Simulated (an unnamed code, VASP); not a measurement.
Given: the input of a run of the unnamed code on TiO2.

File input.yaml:

```yaml
crystal:
  lattice:
    - [4.54534955, 0.0, 0.0]
    - [0.0, 5.51961944, 0.0]
    - [0.0, 0.0, 4.90919686]
  atoms:
    - { symbol: Ti, position: [0.0, 0.17299093, 0.75] }
    - { symbol: Ti, position: [0.5, 0.32700907, 0.25] }
    - { symbol: Ti, position: [0.0, 0.82700907, 0.25] }
    - { symbol: Ti, position: [0.5, 0.67299093, 0.75] }
    - { symbol: O, position: [0.27145062, 0.38172464, 0.91864908] }
    - { symbol: O, position: [0.77145062, 0.11827536, 0.08135092] }
    - { symbol: O, position: [0.22854938, 0.11827536, 0.41864908] }
    - { symbol: O, position: [0.72854938, 0.38172464, 0.58135092] }
    - { symbol: O, position: [0.27145062, 0.61827536, 0.41864908] }
    - { symbol: O, position: [0.77145062, 0.88172464, 0.58135092] }
    - { symbol: O, position: [0.22854938, 0.88172464, 0.91864908] }
    - { symbol: O, position: [0.72854938, 0.61827536, 0.08135092] }
hamiltonian:
  xc: pbesol
  pseudopotentials: { kind: paw }
kpoints:
  mp_grid: { grid: [6, 5, 6] }
scf:
  occupations: { method: fermi_dirac, width: 0.05 }
output:
  forces: true
  stress: true
  eigenvalues: true
relax:
  f_tol: 0.01
  max_steps: 40
  cell: { stress_tol: 0.05 }
```

Potentials or basis: unnamed-code PAW.

Command:

```console
$ dft run input.yaml --threads 4 --pin off --max-ram 11264MiB --backend cpu --events-out ev --progress --plain --runs-dir out
```

Task: Translate it to VASP 6.6.1. Potentials there: VASP PAW PBE potentials, release 64 (Ti_sv, O).

Result: As run (the cutoff follows the program's own potentials):

Contents of INCAR:

```
SYSTEM = TiO2
PREC = Accurate
ENCUT = 600
EDIFF = 1E-6
ISMEAR = -1
SIGMA = 0.05
LREAL = .False.
LASPH = .True.
NELM = 60
ALGO = Normal
ISIF = 3
LWAVE = .False.
LCHARG = .False.
GGA = PS
IBRION = 2
NSW = 60
EDIFFG = -0.01
```

KPOINTS

```
Automatic mesh
0
Gamma
  6 5 6
  0 0 0
```

The input POSCAR:

```
TiO2
1.0
    4.5453495500      0.0000000000      0.0000000000
    0.0000000000      5.5196194400      0.0000000000
    0.0000000000      0.0000000000      4.9091968600
Ti O
4 8
Direct
    0.0000000000      0.1729909300      0.7500000000
    0.5000000000      0.3270090700      0.2500000000
    0.0000000000      0.8270090700      0.2500000000
    0.5000000000      0.6729909300      0.7500000000
    0.2714506200      0.3817246400      0.9186490800
    0.7714506200      0.1182753600      0.0813509200
    0.2285493800      0.1182753600      0.4186490800
    0.7285493800      0.3817246400      0.5813509200
    0.2714506200      0.6182753600      0.4186490800
    0.7714506200      0.8817246400      0.5813509200
    0.2285493800      0.8817246400      0.9186490800
    0.7285493800      0.6182753600      0.0813509200
```

Potentials or basis: VASP PAW PBE potentials, release 64 (Ti_sv, O).

The run is started by

```console
$ cat potpaw_PBE.64/Ti_sv/POTCAR potpaw_PBE.64/O/POTCAR > POTCAR
$ mpirun -np 1 vasp_std > vasp.out
```

Both were run:

|  | VASP | unnamed code | unnamed code less VASP |
| --- | --- | --- | --- |
| gap on the k mesh at the Fermi level, each at its own relaxed structure (eV) | 2.62 | 2.66 | +0.040 |
| relaxed volume (Å³/atom) | 10.16 | 10.14 | -0.022 |
| relaxed length of the cell vector where the two differ most in proportion (Å) | 4.884 | 4.879 | -0.0054 |

VASP's potentials were made for PBE, not for PBEsol.

Noted on the unnamed code's run: odd divisions of the mesh miss points on the zone boundary, where band edges often lie, so the gap on the mesh can be too wide; the plane-wave basis is chosen anew once the cell has moved, so the energies of steps on either side of that aren't comparable.

Run times:

|  | unnamed code | VASP |
| --- | --- | --- |
| wall time | 42 s | not given |
| run on | 4 threads | 1 core |
| processor | Arm Neoverse V2 | virtual AMD Turin |
| launch command | `dft run input.yaml --threads 4 --pin off --max-ram 11264MiB --backend cpu --events-out ev --progress --plain --runs-dir out` | `mpirun -np 1 vasp_std > vasp.out` |

Each run was timed once on a shared host, so it is rough. The unnamed code's time covers its whole relaxation, of 8 steps. The unnamed code was a development build. These times show the scale of the cost.
